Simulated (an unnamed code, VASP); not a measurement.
# One calculation of Y, two programs

```
CELL_PARAMETERS angstrom
3.64740 0.00000 0.00000
-1.82370 3.15874 0.00000
0.00000 0.00000 5.73060
ATOMIC_POSITIONS crystal
Y 0.66667 0.33333 0.75000
Y 0.33333 0.66667 0.25000
```

Alike in both runs: task relaxation of cell and atoms; functional RPBE; k mesh 8 × 8 × 5; occupations fermi-dirac, width 0.05 eV; no spin polarisation.

|  | VASP | unnamed code |
| --- | --- | --- |
| version | VASP 6.6.1 | unnamed code |
| potentials or method | VASP PAW PBE potentials, release 64 (Y_sv) | unnamed-code PAW |
| plane-wave cutoff (eV) | 600 | 420 |
| valence electrons in the cell | 22 | 22 |

```csv
,VASP,unnamed code,unnamed code less VASP
"gap on the k mesh at the Fermi level, each at its own relaxed structure (eV)",none,none,-
relaxed volume (Å³/atom),34.09,34.19,+0.098
relaxed length of the cell vector where the two differ most in proportion (Å),5.766,5.774,+0.0071
```

VASP's potentials were made for PBE, not for RPBE. A gap of «none» marks a metal or a gap that the smearing closes.

Noted on the unnamed code's run: the plane-wave basis is chosen anew once the cell has moved, so the energies of steps on either side of that aren't comparable.

Cost of the runs:

|  | VASP | unnamed code |
| --- | --- | --- |
| wall time | not given | 3.9 s |
| run on | 1 core | 2 threads |
| processor | AMD EPYC 9R45 (Zen 5) | Arm Neoverse V1 |
| launch command | `mpirun -np 1 vasp_std > vasp.out` | `dft run input.yaml --threads 2 --pin off --max-ram 5632MiB --backend cpu --events-out ev --progress --plain --runs-dir out` |

Each time is that of a single run on a host shared with other jobs, which can slow it. The unnamed code's time covers its whole relaxation, of 4 steps. The unnamed code was a development build. These times show the scale of the cost.
